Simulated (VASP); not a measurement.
# Ti: electric field gradients with PBE

The system is Ti.

```
CELL_PARAMETERS angstrom
2.59570 0.00000 0.00000
0.00000 2.59570 0.00000
0.00000 0.00000 2.59570
ATOMIC_POSITIONS crystal
Ti 0.00000 0.00000 0.00000
```

This cell differs from its parent crystal: volume scaled by 0.95.

```yaml
Program: VASP 6.6.1
Task: electric field gradients
Functional: PBE
Potentials_or_basis: VASP PAW PBE potentials, release 64 (Ti_sv)
Cutoff: 520 eV
k_mesh: 15 × 15 × 15
Occupations: fermi-dirac, width 0.05 eV
Spin: no spin polarisation
Dipole_correction: no
Further_INCAR_settings: ALGO = Normal; EDIFF = 1e-08; NBANDS = 12
```

```yaml
Pressure: 4.1 GPa
Band_gap_on_the_k_mesh: zero (band 6 reaches 8.72 eV, above the bottom of band 7 at 6.68 eV)
```

Levels at points of the mesh, in eV from the Fermi level:
```csv
k point,band 3,band 4,band 5,band 6,band 7,band 8,band 9,band 10
"(0.00, 0.00, 0.00)",-32.20,-32.20,-5.80,-1.36,-1.36,4.15,4.15,4.15
```

It took 9.3 s on 1 thread of Intel(R) Xeon(R) 6975P-C (Granite Rapids) (shared host), peak memory 0.14 GiB.

Caveat: without QUAD_EFG the Cq values of the log hold for a quadrupole moment of 1 mb, not for the nuclei.
